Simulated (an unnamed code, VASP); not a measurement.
**ZnS: VASP beside the unnamed code**

POSCAR

```
ZnS
1.0
    0.0000000000      2.6940858329      2.6940858329
    2.6940858329      0.0000000000      2.6940858329
    2.6940858329      2.6940858329      0.0000000000
Zn S
1 1
Direct
    0.0000000000      0.0000000000      0.0000000000
    0.2500000000      0.2500000000      0.2500000000
```

File INCAR.step1:

```
PREC = Accurate ; ENCUT = 520
EDIFF = 1E-5 ; ISMEAR = 0
SIGMA = 0.01 ; LREAL = F
LASPH = T ; NELM = 60
ALGO = Normal ; ISIF = 2
LWAVE = T ; GGA = PE
NBANDS = 16
```

The input INCAR.step2:

```
PREC = Accurate ; ENCUT = 520
EDIFF = 1E-7 ; ISMEAR = 0
SIGMA = 0.01 ; LREAL = F
LASPH = T ; NELM = 60
ALGO = Normal ; ISIF = 2
LWAVE = F ; LCHARG = T
GGA = PE ; LHFCALC = T
HFSCREEN = 0.2079 ; PRECFOCK = Normal
LELF = T ; LVHAR = T
ISTART = 1 ; NBANDS = 16
```

Contents of KPOINTS:

```
regular mesh
0
Gamma
  6 6 6
```

Input for the unnamed code:

```yaml
crystal:
  lattice:
    - [0.0, 2.6940858329, 2.6940858329]
    - [2.6940858329, 0.0, 2.6940858329]
    - [2.6940858329, 2.6940858329, 0.0]
  atoms:
    - { symbol: Zn, position: [0.0, 0.0, 0.0] }
    - { symbol: S, position: [0.25, 0.25, 0.25] }
kpoints:
  mp_grid: { grid: [6, 6, 6] }
  band_path:
    path:
      - [0.0, 0.0, 0.0]
      - [-0.5, -0.5, 0.0]
      - [-0.375, -0.375, 0.25]
      - [-0.375, 0.0, 0.375]
      - [0.0, 0.0, 0.5]
      - [-0.5, -0.25, 0.25]
    npoints: 1
hamiltonian:
  xc: hse06
scf:
  occupations: { method: fixed }
  n_extra_bands: 4
output:
  forces: true
  stress: true
  eigenvalues: true
```

Alike in both runs: task single point; functional HSE06; k mesh 6 × 6 × 6; no spin polarisation.

```csv
,VASP,unnamed code
version,VASP 6.6.1,unnamed code
potentials or method,"VASP PAW PBE potentials, release 64 (Zn, S)","plane waves, PAW"
plane-wave cutoff (eV),520,420
occupations,"gaussian, width 0.01 eV",fixed
valence electrons in the cell,18,18
```

The unnamed code gave:

```
gap on the k mesh at the Fermi level (eV) : 3.38
pressure (GPa)                            : 1.6
```

Problem. What did VASP give for the same quantities?

Solution. gap on the k mesh at the Fermi level (eV): 3.37; pressure (GPa): 1.6.

The unnamed code's warnings: stress exchange threshold loose, stress scf threshold loose.

Run times:

- unnamed code: 37 s of wall time on 2 threads of an Arm Neoverse V1, started by `dft run input.yaml --threads 2 --pin off --max-ram 2211MiB --backend cpu --events-out ev --progress --plain --runs-dir out`.

Each run was timed once on a shared host, so it is rough. A time includes anything else that the run computed. The unnamed code was a development build.
